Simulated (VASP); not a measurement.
# Al (Fm-3m) in VASP: single point with PBE

Aim: the single point of Al with PBE.

All numbers are computed with VASP 6.6.1; they aren't measurements. Logs are shortened: lines on timing, memory, paths and dates and some standing lists are left out, and cuts for length are marked.

### 1 The cell of the first run

Symmetry: Fm-3m, No. 225, cubic system. Conventional cell: a = 4.040 Å, b = 4.040 Å, c = 4.040 Å, α = 90.00°, β = 90.00°, γ = 90.00°. Within 3.8 Å of Al (site symmetry m-3m) lie 12 Al at 2.86 Å.

### 2 Single point, PBE, collinear spin, zero start

The input, INCAR:

```
ALGO = Normal ; EDIFF = 1E-6
ENCUT = 500 ; GGA = PE
GGA_COMPAT = F ; ISIF = 2
ISMEAR = -1 ; ISPIN = 2
LASPH = T ; LCHARG = F
LORBIT = 11 ; LREAL = F
LWAVE = F ; MAGMOM = 0 0 0 0
NBANDS = 18 ; NELM = 200
PREC = Accurate ; SIGMA = 0.1
```

The input, KPOINTS:

```
k-points
0
Gamma
  6 6 6
```

The input, POSCAR:

```
Al
1.0
    4.0400000000      0.0000000000      0.0000000000
    0.0000000000      4.0400000000      0.0000000000
    0.0000000000      0.0000000000      4.0400000000
Al
4
Direct
    0.0000000000      0.0000000000      0.0000000000
    0.0000000000      0.5000000000      0.5000000000
    0.5000000000      0.0000000000      0.5000000000
    0.5000000000      0.5000000000      0.0000000000
```

Potentials or basis: VASP PAW PBE potentials, release 64 (Al).

Run with:

```bash
cat potpaw_PBE.64/Al/POTCAR > POTCAR
mpirun -np 1 vasp_std > vasp.out
```

OUTCAR:

```text
EDIFF = 1E-6
   ENCUT = 500
   GGA = PE
   ISIF = 2
   ISMEAR = -1
   ISPIN = 2
   LASPH = T
   LORBIT = 11
   LREAL = F
   NELM = 200
   PREC = Accurate

 ion  position               nearest neighbor table
   1  0.000  0.000  0.000-   2 2.86   3 2.86   4 2.86   2 2.86   3 2.86   2 2.86   4 2.86   2 2.86
                             3 2.86   4 2.86   3 2.86   4 2.86
   2  0.000  0.500  0.500-   1 2.86   3 2.86   4 2.86   1 2.86   4 2.86   1 2.86   3 2.86   1 2.86
                             3 2.86   4 2.86   4 2.86   3 2.86
   3  0.500  0.000  0.500-   1 2.86   2 2.86   4 2.86   1 2.86   4 2.86   2 2.86   4 2.86   4 2.86
                             1 2.86   2 2.86   1 2.86   2 2.86
   4  0.500  0.500  0.000-   1 2.86   2 2.86   3 2.86   2 2.86   3 2.86   1 2.86   3 2.86   3 2.86
                             1 2.86   2 2.86   2 2.86   1 2.86

  LATTYP: Found a simple cubic cell.
 ALAT       =     4.0400000000

  Lattice vectors:

 A1 = (   4.0400000000,   0.0000000000,   0.0000000000)
 A2 = (   0.0000000000,   4.0400000000,   0.0000000000)
 A3 = (   0.0000000000,   0.0000000000,   4.0400000000)

Analysis of symmetry for initial positions (statically):
=====================================================================
 Subroutine PRICEL returns following result:

  LATTYP: Found a face centered cubic cell.
 ALAT       =     4.0400000000
[... 12 lines left out ...]
 Subroutine GETGRP returns: Found 48 space group operations
 (whereof 48 operations were pure point group operations)
 out of a pool of 48 trial point group operations.

The static configuration has the point symmetry O_h .

Analysis of symmetry for dynamics (positions and initial velocities):
=====================================================================
 Subroutine PRICEL returns following result:

  LATTYP: Found a face centered cubic cell.
 ALAT       =     4.0400000000
[... 12 lines left out ...]
 Subroutine GETGRP returns: Found 48 space group operations
 (whereof 48 operations were pure point group operations)
 out of a pool of 48 trial point group operations.

The dynamic configuration has the point symmetry O_h .

Analysis of structural, dynamic, and magnetic symmetry:
=====================================================================
 Subroutine PRICEL returns following result:

  LATTYP: Found a face centered cubic cell.
 ALAT       =     4.0400000000
[... 12 lines left out ...]
 Subroutine GETGRP returns: Found 48 space group operations
 (whereof 48 operations were pure point group operations)
 out of a pool of 48 trial point group operations.

The overall configuration has the point symmetry O_h .

 Subroutine INISYM returns: Found 48 space group operations
 (whereof 48 operations are pure point group operations),
 and found     4 'primitive' translations

----------------------------------------------------------------------------------------

                                     Primitive cell

  volume of cell :      16.4848

  direct lattice vectors                    reciprocal lattice vectors
     2.020000000 -2.020000000  0.000000000     0.247524752 -0.247524752 -0.247524752
     2.020000000  0.000000000  2.020000000     0.247524752  0.247524752  0.247524752
     0.000000000 -2.020000000  2.020000000    -0.247524752 -0.247524752  0.247524752

  length of vectors
     2.856711396  2.856711396  2.856711396     0.428725447  0.428725447  0.428725447

  position of ions in fractional coordinates (direct lattice)
     0.000000000  0.000000000  0.000000000

  ion indices of the primitive-cell ions
   primitive index   ion index
                 1           1

----------------------------------------------------------------------------------------

 KPOINTS: k-points

Automatic generation of k-mesh.
 Grid dimensions read from file:
 generate k-points for:    6    6    6

 Generating k-lattice:

  Cartesian coordinates                     Fractional coordinates (reciprocal lattice)
     0.041254125  0.000000000  0.000000000     0.166666667  0.000000000  0.000000000
     0.000000000  0.041254125  0.000000000     0.000000000  0.166666667  0.000000000
     0.000000000  0.000000000  0.041254125     0.000000000  0.000000000  0.166666667

  Length of vectors
     0.041254125  0.041254125  0.041254125

  Shift w.r.t. Gamma in fractional coordinates (k-lattice)
     0.000000000  0.000000000  0.000000000

 Subroutine IBZKPT returns following result:
 ===========================================

 Found     20 irreducible k-points:

 Following reciprocal coordinates:
            Coordinates               Weight
  0.000000  0.000000  0.000000      1.000000
  0.166667  0.000000  0.000000      6.000000
  0.333333  0.000000  0.000000      6.000000
  0.500000  0.000000  0.000000      3.000000
  0.166667  0.166667  0.000000     12.000000
  0.333333  0.166667  0.000000     24.000000
[... 12 lines left out ...]
  0.500000  0.500000  0.333333      6.000000
  0.500000  0.500000  0.500000      1.000000
   k-points           NKPTS =     20   k-points in BZ     NKDIM =     20   number of bands    NBANDS=     18
   number of dos      NEDOS =    301   number of ions     NIONS =      4
   total plane-waves  NPLWV =  27000
   dimension x,y,z NGX =    30 NGY =   30 NGZ =   30
   dimension x,y,z NGXF=    60 NGYF=   60 NGZF=   60
   ions per type =               4
   NGX,Y,Z   is equivalent  to a cutoff of  12.34, 12.34, 12.34 a.u.
   NGXF,Y,Z  is equivalent  to a cutoff of  24.69, 24.69, 24.69 a.u.
 SYSTEM =  unknown system
   PREC   = accura    normal or accurate (medium, high low for compatibility)
   ISTART =      0    job   : 0-new  1-cont  2-samecut
   ICHARG =      2    charge: 1-file 2-atom 10-const
   ISPIN  =      2    spin polarized calculation?
   LNONCOLLINEAR =      F non collinear calculations
   LSORBIT =      F    spin-orbit coupling
   LASPH  =      T    aspherical Exc in radial PAW
   ENCUT  =  500.0 eV  36.75 Ry    6.06 a.u.   7.37  7.37  7.37*2*pi/ulx,y,z
   NELM   =    200;   NELMIN=  2; NELMDL= -5     # of ELM steps
   EDIFF  = 0.1E-05   stopping-criterion for ELM
   LREAL  =      F    real-space projection
   EDIFFG = 0.1E-04   stopping-criterion for IOM
   NSW    =      0    number of steps for IOM
   IBRION =     -1    ionic relax: 0-MD 1-quasi-New 2-CG
   NFREE  =      0    steps in history (QN), initial steepest desc. (CG)
   ISIF   =      2    stress and relaxation
   ISYM   =      2    0-nonsym 1-usesym 2-fastsym
   POTIM  = 0.5000    time-step for ionic-motion
   TEBEG  =    0.0;   TEEND  =   0.0 temperature during run
   PSTRESS=    0.0 pullay stress
   NELECT =      12.0000    total number of electrons
   NUPDOWN=      -1.0000    fix difference up-down
   EMIN   =  10.00;   EMAX   =-10.00  energy-range for DOS
   EFERMI =   0.00;   METHOD = LEGACY
   ISMEAR =    -1;   SIGMA  =   0.10  broadening in eV -4-tet -1-fermi 0-gaus
   EFERMI_NEDOS =   21; number of points for ismear=-14 and -15
   IALGO  =     38    algorithm
   IMIX   =      4    mixing-type and parameters
     AMIX     =   0.40;   BMIX     =  1.00
     AMIX_MAG =   1.60;   BMIX_MAG =  1.00
  volume/ion in A,a.u.               =      16.48       111.25
  Fermi-wavevector in a.u.,A,eV,Ry     =   0.927728  1.753151 11.710246  0.860679
  Thomas-Fermi vector in A             =   2.053828
   LORBIT       =     11    0 simple, 1 ext, 2 COOP (PROOUT), +10 PAW based schemes
   GGA     = PE    functional components
   LHFCALC =     F    Hartree Fock is set to
   AEXX    =    0.0000 exact exchange contribution
   IVDW    =     0    specifies the selected vdW correction
   LEPSILON=     F    determine dielectric tensor
   LRPA    =     F    only Hartree local field effects (RPA)
 spin polarized calculation
  energy-cutoff  :      500.00
  volume of cell :       65.94
 maximum number of plane-waves:      1743
 NGX is ok and might be reduce to    30

 number of electron      12.0000000 magnetization       0.0000079

 number of electron      12.0000000 magnetization      -0.0000021

 Free energy of the ion-electron system (eV)
  ---------------------------------------------------
  ext. energy  EPLUGINS =         0.00000000
  ---------------------------------------------------
  free energy    TOTEN  =       -15.09489409 eV

  energy without entropy =      -15.04847750  energy(sigma->0) =      -15.07168580

 E-fermi :   7.8849     XC(G=0): -10.1996

 val. band max:        7.7718371345   @ k =   0.3333   0.3333   0.1667
 cond. band min:       8.0891166351   @ k =   0.5000   0.3333   0.0000
 fundamental gap:      0.3172795006
 Fermi energy:         7.8848726443

 spin component 1

 k-point     1 :       0.0000    0.0000    0.0000
  band No.  band energies     occupation
      1      -3.1307      1.00000
      2       5.0841      1.00000
      3       5.0841      1.00000
      4       5.0841      1.00000
      5       6.4093      1.00000
      6       6.4093      1.00000
[... 396 lines left out ...]
      4       3.4133      1.00000
      5       3.6294      1.00000
      6       3.6294      1.00000
[... 10 lines left out ...]
     17      19.4750      0.00000
     18      19.4750      0.00000
 Fermi energy:         7.8848726443

 spin component 2

 k-point     1 :       0.0000    0.0000    0.0000
  band No.  band energies     occupation
      1      -3.1307      1.00000
      2       5.0841      1.00000
      3       5.0841      1.00000
      4       5.0841      1.00000
      5       6.4093      1.00000
      6       6.4093      1.00000
[... 397 lines left out ...]
      5       3.6294      1.00000
      6       3.6294      1.00000
[... 10 lines left out ...]
     17      19.4750      0.00000
     18      19.4750      0.00000

------------------------ aborting loop because EDIFF is reached ----------------------------------------

  FORCE on cell =-STRESS in cart. coord.  units (eV):
  Direction    XX          YY          ZZ          XY          YZ          ZX
  --------------------------------------------------------------------------------------
  -------------------------------------------------------------------------------------
  Total        0.1122493      0.1122493      0.1122493     -0.0000000     -0.0000000     -0.0000000
  in kB        2.7274071      2.7274071      2.7274071     -0.0000000     -0.0000000     -0.0000000
  external PRESSURE =       2.7274071 kB  Pullay stress =       0.0000000 kB

 VOLUME and BASIS-vectors are now :
 -----------------------------------------------------------------------------
  energy-cutoff  :      500.00
  volume of cell :       65.94
      direct lattice vectors                 reciprocal lattice vectors
     4.040000000  0.000000000  0.000000000     0.247524752  0.000000000  0.000000000
     0.000000000  4.040000000  0.000000000     0.000000000  0.247524752  0.000000000
     0.000000000  0.000000000  4.040000000     0.000000000  0.000000000  0.247524752

 POSITION                                       TOTAL-FORCE (eV/Angst)
 -----------------------------------------------------------------------------------
      0.00000      0.00000      0.00000         0.000000     -0.000000     -0.000000
      0.00000      2.02000      2.02000        -0.000000      0.000000      0.000000
      2.02000      0.00000      2.02000         0.000000      0.000000     -0.000000
      2.02000      2.02000      0.00000         0.000000     -0.000000     -0.000000
 -----------------------------------------------------------------------------------
    total drift:                               -0.000000     -0.000000      0.000000

  FREE ENERGIE OF THE ION-ELECTRON SYSTEM (eV)
  ---------------------------------------------------
  free  energy   TOTEN  =       -15.0948940852 eV

  energy  without entropy=      -15.0484775050  energy(sigma->0) =      -15.07168580

 total charge

# of ion       s       p       d       tot
------------------------------------------
    1        0.432   0.337   0.000   0.769
    2        0.432   0.337   0.000   0.769
    3        0.432   0.337   0.000   0.769
    4        0.432   0.337   0.000   0.769
--------------------------------------------------
tot          1.730   1.348   0.000   3.078

 magnetization (x)

# of ion       s       p       d       tot
------------------------------------------
    1       -0.000   0.000   0.000  -0.000
    2       -0.000   0.000   0.000  -0.000
    3       -0.000   0.000   0.000  -0.000
    4       -0.000   0.000   0.000  -0.000
--------------------------------------------------
tot         -0.000   0.000   0.000  -0.000
```

It took 13 s on 1 thread of Intel Xeon 8481C, shared host; peak memory 0.19 GiB.

Results:

| Item | Value |
| --- | --- |
| Free energy | -15.0949 eV |
| Pressure | 0.3 GPa |
| Band gap on the k mesh | zero (filled and empty bands overlap) |
| Net moment | 0.00 μB per cell |
| Valence electrons inside the program's atomic spheres | Al 0.77 |

Levels at points of the mesh, in eV from the Fermi level:
Spin up:
```tsv
k point	band 3	band 4	band 5	band 6	band 7	band 8	band 9	band 10
(0.00, 0.00, 0.00)	-2.80	-2.80	-1.48	-1.48	-1.48	5.38	5.38	5.38
(0.50, 0.00, 0.00)	-0.72	-0.72	-0.72	-0.72	0.29	0.29	1.24	1.24
(0.50, 0.50, 0.00)	-6.55	-6.55	1.36	1.36	1.36	1.36	2.88	2.88
(0.50, 0.50, 0.50)	-4.47	-4.47	-4.26	-4.26	-4.26	-4.26	11.55	11.55
```
Spin down:
| k point | band 4 | band 5 | band 6 | band 7 | band 8 | band 9 |
| --- | --- | --- | --- | --- | --- | --- |
| (0.00, 0.00, 0.00) | -2.80 | -1.48 | -1.48 | -1.48 | 5.38 | 5.38 |
| (0.50, 0.00, 0.00) | -0.72 | -0.72 | -0.72 | 0.29 | 0.29 | 1.24 |
| (0.50, 0.50, 0.00) | -6.55 | 1.36 | 1.36 | 1.36 | 1.36 | 2.88 |
| (0.50, 0.50, 0.50) | -4.47 | -4.26 | -4.26 | -4.26 | -4.26 | 11.55 |

The gap in the log of VASP goes by the Fermi energy; the results here count the filled bands.